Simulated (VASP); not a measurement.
# CsPbBr3 (P1) in VASP: single point with PBEsol

Aim: the single point of CsPbBr3 with PBEsol.

Everything below comes from runs of VASP 6.6.1. Logs are shortened: lines on timing, memory, paths and dates and some standing lists are left out, and cuts for length are marked.

### Step 1. The cell of the first run

The typed cell holds 40 atoms: a = 11.602 Å, b = 11.602 Å, c = 11.602 Å, α = 90.00°, β = 90.00°, γ = 90.00°.

### Step 2. Single point, PBEsol

The input, INCAR:

```
SYSTEM = CsPbBr3
ALGO = Normal ; EDIFF = 1E-6
ENCUT = 500 ; GGA = PS
GGA_COMPAT = .FALSE. ; ISIF = 2
ISMEAR = -1 ; ISYM = -1
LASPH = .TRUE. ; LCHARG = .FALSE.
LREAL = Auto ; LWAVE = .FALSE.
NBANDS = 202 ; NELM = 120
PREC = Accurate ; SIGMA = 0.05
```

The input, KPOINTS:

```
explicit points
1
Reciprocal
  0.25000000   0.25000000   0.25000000 1
```

The input, POSCAR:

```
CsPbBr3
1.0
   11.6016130871      0.0000000000      0.0000000000
    0.0000000000     11.6016130871      0.0000000000
    0.0000000000      0.0000000000     11.6016130871
Cs Pb Br
8 8 24
Direct
    0.0207600000      0.9644530000      0.0002750000
    0.9787640000      0.0358520000      0.4998200000
    0.0349480000      0.4791700000      0.9997670000
    0.9643020000      0.5212890000      0.5001060000
    0.5346960000      0.9795220000      0.9999330000
    0.4647570000      0.0206770000      0.5002250000
    0.5206760000      0.4654870000      0.0000430000
    0.4794320000      0.5344530000      0.4997650000
    0.2498770000      0.2499900000      0.2498060000
    0.2499250000      0.2500680000      0.7500880000
    0.2500440000      0.7499790000      0.2500550000
    0.2500240000      0.7500220000      0.7499120000
    0.7498130000      0.2502680000      0.2500500000
    0.7497920000      0.2502860000      0.7499930000
    0.7501130000      0.7503280000      0.2501420000
    0.7501240000      0.7503830000      0.7498910000
    0.2067510000      0.2170580000      0.0000190000
    0.2920280000      0.2823420000      0.4997710000
    0.2826600000      0.7910180000      0.9998530000
    0.2175260000      0.7091030000      0.5000810000
    0.7824540000      0.2928860000      0.9997920000
    0.7166380000      0.2076060000      0.5000320000
    0.7088130000      0.7173590000      0.0001050000
    0.7925760000      0.7829330000      0.4998470000
    0.9997330000      0.2929850000      0.2890310000
    0.9998410000      0.2930070000      0.7114610000
    0.0002160000      0.7065750000      0.2118040000
    0.0000600000      0.7065760000      0.7878500000
    0.4999890000      0.2073710000      0.2108090000
    0.4998690000      0.2071010000      0.7887720000
    0.4999430000      0.7934820000      0.2883250000
    0.5000140000      0.7935530000      0.7122730000
    0.2070370000      0.9999980000      0.2878760000
    0.2068480000      0.0001500000      0.7116340000
    0.2930100000      0.4999410000      0.2123210000
    0.2932350000      0.4998710000      0.7881850000
    0.7932010000      0.0002760000      0.2116780000
    0.7935390000      0.0002350000      0.7887580000
    0.7072340000      0.5003160000      0.2885410000
    0.7070160000      0.5004990000      0.7112460000
```

Potentials or basis: VASP PAW PBE potentials, release 64 (Cs_sv, Pb_d, Br).

Started as:

```console
$ cat potpaw_PBE.64/Cs_sv/POTCAR potpaw_PBE.64/Pb_d/POTCAR potpaw_PBE.64/Br/POTCAR > POTCAR
$ mpirun -np 1 vasp_std > vasp.out
```

OUTCAR:

```text
SYSTEM = CsPbBr3
   EDIFF = 1E-6
   ENCUT = 500
   GGA = PS
   ISIF = 2
   ISMEAR = -1
   ISYM = -1
   LASPH = .TRUE.
   LREAL = Auto
   NELM = 120
   PREC = Accurate

 ion  position               nearest neighbor table
   1  0.021  0.964  0.000-
   2  0.979  0.036  0.500-
   3  0.035  0.479  1.000-
   4  0.964  0.521  0.500-
   5  0.535  0.980  1.000-
   6  0.465  0.021  0.500-
   7  0.521  0.465  0.000-
   8  0.479  0.534  0.500-
   9  0.250  0.250  0.250-  18 2.96  17 2.97  35 2.97  33 2.98  29 2.98  25 2.98
  10  0.250  0.250  0.750-  17 2.97  18 2.97  36 2.97  34 2.98  30 2.98  26 2.98
  11  0.250  0.750  0.250-  20 2.96  19 2.97  27 2.98  35 2.98  33 2.98  31 2.98
  12  0.250  0.750  0.750-  20 2.96  19 2.96  32 2.98  28 2.98  34 2.98  36 2.98
  13  0.750  0.250  0.250-  22 2.97  21 2.97  29 2.98  25 2.98  39 2.98  37 2.98
  14  0.750  0.250  0.750-  21 2.96  22 2.97  30 2.98  26 2.98  40 2.98  38 2.98
  15  0.750  0.750  0.250-  24 2.96  23 2.96  37 2.98  39 2.98  31 2.98  27 2.98
  16  0.750  0.750  0.750-  24 2.97  23 2.97  40 2.98  38 2.98  28 2.98  32 2.98
  17  0.207  0.217  0.000-   9 2.97  10 2.97
  18  0.292  0.282  0.500-   9 2.96  10 2.97
  19  0.283  0.791  1.000-  12 2.96  11 2.97
  20  0.218  0.709  0.500-  12 2.96  11 2.96
  21  0.782  0.293  1.000-  14 2.96  13 2.97
  22  0.717  0.208  0.500-  14 2.97  13 2.97
[... 16 lines left out ...]
  39  0.707  0.500  0.289-  13 2.98  15 2.98
  40  0.707  0.500  0.711-  16 2.98  14 2.98

IMPORTANT INFORMATION: All symmetrisations will be switched off!
NOSYMM: (Re-)initialisation of all symmetry stuff for point group C_1.

----------------------------------------------------------------------------------------

                                     Primitive cell

  volume of cell :    1561.5473

  direct lattice vectors                    reciprocal lattice vectors
    11.601613087  0.000000000  0.000000000     0.086194910  0.000000000  0.000000000
     0.000000000 11.601613087  0.000000000     0.000000000  0.086194910  0.000000000
     0.000000000  0.000000000 11.601613087     0.000000000  0.000000000  0.086194910

  length of vectors
    11.601613087 11.601613087 11.601613087     0.086194910  0.086194910  0.086194910

  position of ions in fractional coordinates (direct lattice)
     0.020760000  0.964453000  0.000275000
     0.978764000  0.035852000  0.499820000
     0.034948000  0.479170000  0.999767000
     0.964302000  0.521289000  0.500106000
     0.534696000  0.979522000  0.999933000
     0.464757000  0.020677000  0.500225000
[... 32 lines left out ...]
     0.707234000  0.500316000  0.288541000
     0.707016000  0.500499000  0.711246000

  ion indices of the primitive-cell ions
   primitive index   ion index
                 1           1
                 2           2
                 3           3
                 4           4
                 5           5
                 6           6
[... 32 lines left out ...]
                39          39
                40          40

----------------------------------------------------------------------------------------

 KPOINTS: explicit points

Read explicit list of k-points.

 Found      1 k-points:

 Following reciprocal coordinates:
            Coordinates               Weight
  0.250000  0.250000  0.250000      1.000000
   k-points           NKPTS =      1   k-points in BZ     NKDIM =      1   number of bands    NBANDS=    202
   number of dos      NEDOS =    301   number of ions     NIONS =     40
   total plane-waves  NPLWV = 729000
   dimension x,y,z NGX =    90 NGY =   90 NGZ =   90
   dimension x,y,z NGXF=   180 NGYF=  180 NGZF=  180
   ions per type =               8   8  24
   NGX,Y,Z   is equivalent  to a cutoff of  12.90, 12.90, 12.90 a.u.
   NGXF,Y,Z  is equivalent  to a cutoff of  25.79, 25.79, 25.79 a.u.
 SYSTEM =  CsPbBr3
   PREC   = accura    normal or accurate (medium, high low for compatibility)
   ISTART =      0    job   : 0-new  1-cont  2-samecut
   ICHARG =      2    charge: 1-file 2-atom 10-const
   ISPIN  =      1    spin polarized calculation?
   LNONCOLLINEAR =      F non collinear calculations
   LSORBIT =      F    spin-orbit coupling
   LASPH  =      T    aspherical Exc in radial PAW
   ENCUT  =  500.0 eV  36.75 Ry    6.06 a.u.  21.15 21.15 21.15*2*pi/ulx,y,z
   NELM   =    120;   NELMIN=  2; NELMDL= -5     # of ELM steps
   EDIFF  = 0.1E-05   stopping-criterion for ELM
   LREAL  =      T    real-space projection
   EDIFFG = 0.1E-04   stopping-criterion for IOM
   NSW    =      0    number of steps for IOM
   IBRION =     -1    ionic relax: 0-MD 1-quasi-New 2-CG
   NFREE  =      0    steps in history (QN), initial steepest desc. (CG)
   ISIF   =      2    stress and relaxation
   ISYM   =     -1    0-nonsym 1-usesym 2-fastsym
   POTIM  = 0.5000    time-step for ionic-motion
   TEBEG  =    0.0;   TEEND  =   0.0 temperature during run
   PSTRESS=    0.0 pullay stress
   NELECT =     352.0000    total number of electrons
   NUPDOWN=      -1.0000    fix difference up-down
   EMIN   =  10.00;   EMAX   =-10.00  energy-range for DOS
   EFERMI =   0.00;   METHOD = LEGACY
   ISMEAR =    -1;   SIGMA  =   0.05  broadening in eV -4-tet -1-fermi 0-gaus
   EFERMI_NEDOS =   21; number of points for ismear=-14 and -15
   IALGO  =     38    algorithm
   IMIX   =      4    mixing-type and parameters
     AMIX     =   0.40;   BMIX     =  1.00
     AMIX_MAG =   1.60;   BMIX_MAG =  1.00
  volume/ion in A,a.u.               =      39.04       263.45
  Fermi-wavevector in a.u.,A,eV,Ry     =   0.996332  1.882794 13.506192  0.992677
  Thomas-Fermi vector in A             =   2.128413
   LORBIT       =      0    0 simple, 1 ext, 2 COOP (PROOUT), +10 PAW based schemes
   GGA     = PS    functional components
   LHFCALC =     F    Hartree Fock is set to
   AEXX    =    0.0000 exact exchange contribution
   IVDW    =     0    specifies the selected vdW correction
   LEPSILON=     F    determine dielectric tensor
   LRPA    =     F    only Hartree local field effects (RPA)
 non-spin polarized calculation
  energy-cutoff  :      500.00
  volume of cell :     1561.55
 maximum number of plane-waves:     39636
 NGX is ok and might be reduce to    84
   NGX = 43   NGY = 43   NGZ = 43

 number of electron     352.0000020 magnetization

 Free energy of the ion-electron system (eV)
  ---------------------------------------------------
  ext. energy  EPLUGINS =         0.00000000
  ---------------------------------------------------
  free energy    TOTEN  =      -135.44713413 eV

  energy without entropy =     -135.44713413  energy(sigma->0) =     -135.44713413

 E-fermi :   1.4854     XC(G=0):  -7.9790

 val. band max:        0.2886628529   @ k =   0.2500   0.2500   0.2500
 cond. band min:       3.3906889161   @ k =   0.2500   0.2500   0.2500
 fundamental gap:      3.1020260631
 Fermi energy:         1.4854465496

 k-point     1 :       0.2500    0.2500    0.2500
  band No.  band energies     occupation
      1     -19.7237      2.00000
      2     -19.7209      2.00000
      3     -19.7193      2.00000
      4     -19.7172      2.00000
      5     -19.7165      2.00000
      6     -19.7150      2.00000
[... 180 lines left out ...]
    187       4.0089      0.00000
    188       4.0455      0.00000
 [bands above 188 left out]

------------------------ aborting loop because EDIFF is reached ----------------------------------------

  FORCE on cell =-STRESS in cart. coord.  units (eV):
  Direction    XX          YY          ZZ          XY          YZ          ZX
  --------------------------------------------------------------------------------------
  -------------------------------------------------------------------------------------
  Total        0.3085248      0.3748606      0.2460669     -1.6692671     -0.1780571     -0.1707961
  in kB        0.3165524      0.3846142      0.2524694     -1.7126999     -0.1826900     -0.1752400
  external PRESSURE =       0.3178786 kB  Pullay stress =       0.0000000 kB

 VOLUME and BASIS-vectors are now :
 -----------------------------------------------------------------------------
  energy-cutoff  :      500.00
  volume of cell :     1561.55
      direct lattice vectors                 reciprocal lattice vectors
    11.601613087  0.000000000  0.000000000     0.086194910  0.000000000  0.000000000
     0.000000000 11.601613087  0.000000000     0.000000000  0.086194910  0.000000000
     0.000000000  0.000000000 11.601613087     0.000000000  0.000000000  0.086194910

 POSITION                                       TOTAL-FORCE (eV/Angst)
 -----------------------------------------------------------------------------------
      0.24085     11.18921      0.00319         0.005004     -0.001432     -0.000329
     11.35524      0.41594      5.79872         0.006016     -0.001799     -0.000284
      0.40545      5.55914     11.59891        -0.000640      0.002430      0.000352
     11.18746      6.04779      5.80204         0.010991      0.003168      0.000543
      6.20334     11.36404     11.60084         0.001904     -0.012243     -0.000320
      5.39193      0.23989      5.80342        -0.004291      0.003171     -0.000303
[... 32 lines left out ...]
      8.20506      5.80447      3.34754        -0.002518      0.000678     -0.003631
      8.20253      5.80660      8.25160        -0.001070     -0.000937      0.002543
 -----------------------------------------------------------------------------------
    total drift:                                0.016587     -0.074701      0.004938

  FREE ENERGIE OF THE ION-ELECTRON SYSTEM (eV)
  ---------------------------------------------------
  free  energy   TOTEN  =      -135.4471341304 eV

  energy  without entropy=     -135.4471341303  energy(sigma->0) =     -135.44713413
```

Wall time 8.5 min (1 thread of Intel Xeon 6975P-C (Granite Rapids), shared host); peak memory 1.4 GiB.

Results:

```yaml
Free_energy: -135.4471 eV
Pressure: 0.0 GPa
Largest_force: 0.024 eV/Å
Band_gap_on_the_k_mesh: 3.10 eV
```

Forces in eV/Å, atoms in the order of the input:
```
Cs   0.005 -0.001  0.000
Cs   0.006 -0.002  0.000
Cs  -0.001  0.002  0.000
Cs   0.011  0.003  0.001
Cs   0.002 -0.012  0.000
Cs  -0.004  0.003  0.000
Cs   0.003  0.005  0.002
Cs  -0.013  0.008  0.000
Pb   0.003  0.000  0.015
Pb  -0.001 -0.007 -0.009
Pb  -0.003  0.005 -0.004
Pb  -0.003  0.004  0.006
Pb   0.015 -0.016 -0.008
Pb   0.017 -0.017  0.002
Pb  -0.007 -0.017 -0.015
Pb  -0.007 -0.019  0.012
Br   0.006  0.005  0.001
Br   0.000  0.003  0.002
Br   0.003  0.006  0.000
Br  -0.002 -0.008  0.001
Br  -0.001 -0.002  0.003
Br  -0.002  0.009  0.002
Br  -0.002  0.004  0.000
Br  -0.006  0.008  0.002
Br  -0.002  0.003 -0.003
Br  -0.002  0.003  0.002
Br  -0.002  0.004  0.002
Br  -0.002  0.005 -0.003
Br   0.000  0.003  0.004
Br   0.000  0.005 -0.006
Br   0.002 -0.001 -0.002
Br   0.003 -0.002  0.003
Br  -0.003  0.003 -0.003
Br  -0.001  0.004  0.002
Br   0.002  0.001  0.000
Br  -0.001  0.000 -0.003
Br  -0.003  0.005  0.004
Br  -0.005  0.003 -0.004
Br  -0.003  0.001 -0.004
Br  -0.001 -0.001  0.003
```

Levels at points of the mesh, in eV from the valence-band top:
```
           k point  band 172  band 173  band 174  band 175  band 176  band 177  band 178  band 179  band 180  band 181
(0.25, 0.25, 0.25)     -0.60     -0.34     -0.30     -0.30      0.00      3.10      3.14      3.30      3.40      3.40
```

Caveat: the PAW data sets were made with another functional, which shifts forces and pressure a little; spin-orbit coupling is left out, which moves the levels of the heavy elements; a shifted mesh leaves out Γ, where band edges can lie. A k mesh can miss the band edges.
